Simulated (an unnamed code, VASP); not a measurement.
# One calculation of SnSe, two programs

```xyz
8
Lattice="4.2041 0.0000 0.0000 -2.1021 3.6409 0.0000 0.0000 0.0000 27.0142" Properties=species:S:1:pos:R:3 pbc="T T T"
Se    0.0000    2.4272    7.4703
Se    0.0000    0.0000   11.0106
Se    2.1021    1.2136   14.5822
Se    0.0000    2.4272   18.1450
Sn    2.1021    1.2136    8.8313
Sn    0.0000    2.4272   12.4338
Sn    0.0000    0.0000   16.0126
Sn    2.1021    1.2136   19.5712
```

Alike in both runs: functional PBEsol; k mesh 9 × 9 × 1; occupations gaussian, width 0.05 eV; no spin polarisation.

The unnamed code relaxed the structure, and its values are those at the end. VASP's run is a single point on that final structure, the one shown.

|  | VASP | unnamed code |
| --- | --- | --- |
| version | VASP 6.6.1 | unnamed code |
| potentials or method | VASP PAW PBE potentials, release 64 (Se, Sn_d) | scalar-relativistic, plane waves, PAW |
| plane-wave cutoff (eV) | 520 | 420 |
| valence electrons in the cell | 80 | 120 |

VASP gave:

- gap on the k mesh at the Fermi level (eV): none
- rms of the force components (eV/Å): 0.012

Which values does the unnamed code return?

gap on the k mesh at the Fermi level (eV): none; rms of the force components (eV/Å): 0.003.

VASP's potentials were made for PBE, not for PBEsol. A gap of «none» marks a metal or a gap that the smearing closes. The functional is the same, so the differences come from potentials, cutoffs and numerics. VASP's potentials hold 80 valence electrons a cell and the unnamed code's 120, so a difference there can come from the potentials and not from the codes. The unnamed code's warnings: xc potential rough in thin density.

Cost of the runs:

|  | unnamed code | VASP |
| --- | --- | --- |
| wall time | 118 s | not given |
| run on | 1 thread | 1 core |
| processor | Intel Xeon 6975P-C (Granite Rapids) | AMD EPYC 7R13 (Zen 3) |
| launch command | `dft run input.yaml --threads 1 --pin off --max-ram 2560MiB --backend cpu --events-out ev --progress --plain --runs-dir out` | `mpirun -np 1 vasp_std > vasp.out` |

Each time is that of a single run on a shared host, so it is rough. The unnamed code's time covers its whole relaxation, of 6 steps. The unnamed code was a development build.
